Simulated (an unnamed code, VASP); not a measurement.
Two plane-wave programs on Pb

```
Pb
1.0
     3.03375   -1.78499   -0.50168
     3.03375    1.78499   -0.50168
    -3.11842    0.00000    6.41968
Pb
2
Direct
  0.99999 0.99999 0.24998
  0.00001 0.00001 0.75002
```

Alike in both runs: functional PBE; k mesh 14 × 14 × 8; occupations gaussian, width 0.1 eV; no spin polarisation.

The unnamed code relaxed the structure, and its values are those at the end. VASP's run is a single point on that final structure, the one shown.

|  | VASP | unnamed code |
| --- | --- | --- |
| version | VASP 6.6.1 | unnamed code |
| potentials or method | VASP PAW PBE potentials, release 64 (Pb_d) | scalar-relativistic, plane waves, PAW |
| plane-wave cutoff (eV) | 500 | 420 |
| valence electrons in the cell | 28 | 28 |

|  | VASP | unnamed code | unnamed code less VASP |
| --- | --- | --- | --- |
| gap on the k mesh at the Fermi level (eV) | none | none | - |
| pressure (GPa) | 0.0 | 0.0 | +0.04 |

A gap of «none» marks a metal or a gap that the smearing closes.

Spin-orbit coupling is off throughout.
